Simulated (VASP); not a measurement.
## TiS2 (n.a): single point with PBE

Slab: TiS2 (n.a), a slab with vacuum.

```
CELL_PARAMETERS angstrom
3.39935 0.00000 0.00000
-1.69967 2.94392 0.00000
0.00000 0.00000 21.46000
ATOMIC_POSITIONS crystal
S 0.33333 0.66667 0.34182
S 0.66667 0.33333 0.47480
Ti 0.00000 0.00000 0.40809
```

| Quantity | Value |
| --- | --- |
| Program | VASP 6.6.1 |
| Task | single point |
| Functional | PBE |
| Potentials or basis | VASP PAW PBE potentials, release 64 (S, Ti_sv) |
| Cutoff | 400 eV |
| k mesh | 12 × 12 × 1 |
| Occupations | gaussian, width 0.04 eV |
| Spin | no spin polarisation |
| Dipole correction | yes |
| Further INCAR settings | ALGO = Normal; EDIFF = 1e-06; NBANDS = 19; NELMDL = -8 |

```yaml
Largest_force: 0.067 eV/Å
```

Forces on the atoms (eV/Å):
```
S    0.000  0.000 -0.037
S    0.000  0.000 -0.030
Ti   0.000  0.000  0.067
```

Levels at points of the mesh, in eV from the Fermi level:
```
           k point  band 8  band 9  band 10  band 11  band 12  band 13  band 14  band 15  band 16  band 17
(0.00, 0.00, 0.00)   -2.77   -2.77    -1.48     0.01     0.01     0.42     0.42     1.03     3.58     3.58
(0.50, 0.00, 0.00)   -4.10   -2.90    -2.75    -1.98    -1.40     0.01     1.47     1.86     3.56     3.98
```

Wall time 63 s on 1 thread of AMD EPYC 9R45 96-Core Processor (Zen 5), on a shared host, peak memory 0.25 GiB.
